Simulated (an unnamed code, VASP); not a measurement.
**NaMgBr3 in VASP and in the unnamed code**

Contents of POSCAR:

```
NaMgBr3
1.0
    5.3209729738      0.0000000000      0.0000000000
    0.0000000000      5.3209729738      0.0000000000
    0.0000000000      0.0000000000      5.3209729738
Na Mg Br
1 1 3
Direct
    0.0000000000      0.0000000000      0.0000000000
    0.5000000000      0.5000000000      0.5000000000
    0.5000000000      0.5000000000      0.0000000000
    0.5000000000      0.0000000000      0.5000000000
    0.0000000000      0.5000000000      0.5000000000
```

INCAR.step1

```
  ALGO = Normal
  EDIFF = 1E-4
  ENCUT = 520
  GGA = PE
  ISMEAR = 0
  LASPH = True
  LCHARG = False
  LREAL = False
  LWAVE = True
  NBANDS = 23
  NELM = 100
  PREC = Accurate
  SIGMA = 0.01
```

The input INCAR.step2:

```
  ALGO = Normal
  EDIFF = 1E-7
  ENCUT = 520
  ISIF = 2
  ISMEAR = 0
  ISTART = 1
  LASPH = True
  LCHARG = False
  LMIXTAU = True
  LREAL = False
  LWAVE = False
  METAGGA = R2SCAN
  NBANDS = 23
  NELM = 100
  PREC = Accurate
  SIGMA = 0.01
```

Contents of KPOINTS:

```
k-points
0
Gamma
  4 4 4
```

Input for the unnamed code:

```yaml
crystal:
  lattice:
    - [5.3209729738, 0.0, 0.0]
    - [0.0, 5.3209729738, 0.0]
    - [0.0, 0.0, 5.3209729738]
  atoms:
    - { symbol: Na, position: [0.0, 0.0, 0.0] }
    - { symbol: Mg, position: [0.5, 0.5, 0.5] }
    - { symbol: Br, position: [0.5, 0.5, 0.0] }
    - { symbol: Br, position: [0.5, 0.0, 0.5] }
    - { symbol: Br, position: [0.0, 0.5, 0.5] }
kpoints:
  mp_grid: { grid: [4, 4, 4] }
hamiltonian:
  xc: r2scan
scf:
  occupations: { method: fixed }
  n_extra_bands: 5
output:
  forces: true
  stress: true
  eigenvalues: true
```

Alike in both runs: task single point; functional r2SCAN; k mesh 4 × 4 × 4; no spin polarisation.

|  | VASP | unnamed code |
| --- | --- | --- |
| version | VASP 6.6.1 | unnamed code |
| potentials or method | VASP PAW PBE potentials, release 64 (Na_pv, Mg, Br) | plane waves, PAW |
| plane-wave cutoff (eV) | 520 | 500 |
| occupations | gaussian, width 0.01 eV | fixed |
| valence electrons in the cell | 30 | 40 |

```tsv
	VASP	unnamed code	unnamed code less VASP
gap on the k mesh at the Fermi level (eV)	3.53	3.57	+0.039
pressure (GPa)	-0.9	-0.8	+0.17
```

VASP's potentials were made for PBE, not for r2SCAN. VASP's potentials hold 30 valence electrons a cell and the unnamed code's 40, so a difference there can come from the potentials and not from the codes.

Run times:

- unnamed code: 3.7 s of wall time on 2 threads of an Arm Neoverse V1, started by `dft run input.yaml --threads 2 --pin off --max-ram 3686MiB --backend cpu --events-out ev --progress --plain --runs-dir out`.

Each run was timed once on a host shared with other jobs, which can slow it. A run may also have computed things that aren't shown. The unnamed code was a development build. These times show the scale of the cost.
